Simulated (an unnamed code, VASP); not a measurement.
MnSi in VASP and in the unnamed code

```
Mn Si
1.0
     4.51771    0.00000    0.00000
     0.00000    4.51771    0.00000
     0.00000    0.00000    4.51771
Mn Si
4 4
Direct
  0.13641 0.13641 0.13641
  0.36359 0.86359 0.63641
  0.63641 0.36359 0.86359
  0.86359 0.63641 0.36359
  0.84519 0.84519 0.84519
  0.65481 0.15481 0.34519
  0.34519 0.65481 0.15481
  0.15481 0.34519 0.65481
```

Alike in both runs: functional PBE; k mesh 8 × 8 × 8; occupations gaussian, width 0.1 eV; collinear spin.

The unnamed code relaxed the structure, and its values are those at the end. VASP's run is a single point on that final structure, the one shown.

|  | VASP | unnamed code |
| --- | --- | --- |
| version | VASP 6.6.1 | unnamed code |
| potentials or method | VASP PAW PBE potentials, release 64 (Mn_pv, Si) | scalar-relativistic, plane waves, PAW |
| plane-wave cutoff (eV) | 520 | 420 |
| valence electrons in the cell | 68 | 76 |

```csv
,VASP,unnamed code,unnamed code less VASP
gap on the k mesh at the Fermi level (eV),none,none,-
pressure (GPa),0.0,0.0,+0.03
rms of the force components (eV/Å),0.006,0.001,-0.0050
net moment per atom (μB),0.49,0.49,0.000
size of the moment on the site where the two differ most (μB),1.04,0.99,-0.051
```

Site moments also hang on the region over which each program counts them. A gap of «none» marks a metal or a gap that the smearing closes. VASP's potentials hold 68 valence electrons a cell and the unnamed code's 76, so a difference there can come from the potentials and not from the codes.

Run times:

- unnamed code: 286 s of wall time on 2 threads of an Arm Neoverse N1, started by `dft run input.yaml --threads 2 --pin off --max-ram 5120MiB --backend cpu --events-out ev --progress --plain --runs-dir out`.

Each time is that of a single run on a host shared with other jobs, which can slow it. The unnamed code's time covers its whole relaxation, of 5 steps. The unnamed code was a development build. These times show the scale of the cost.
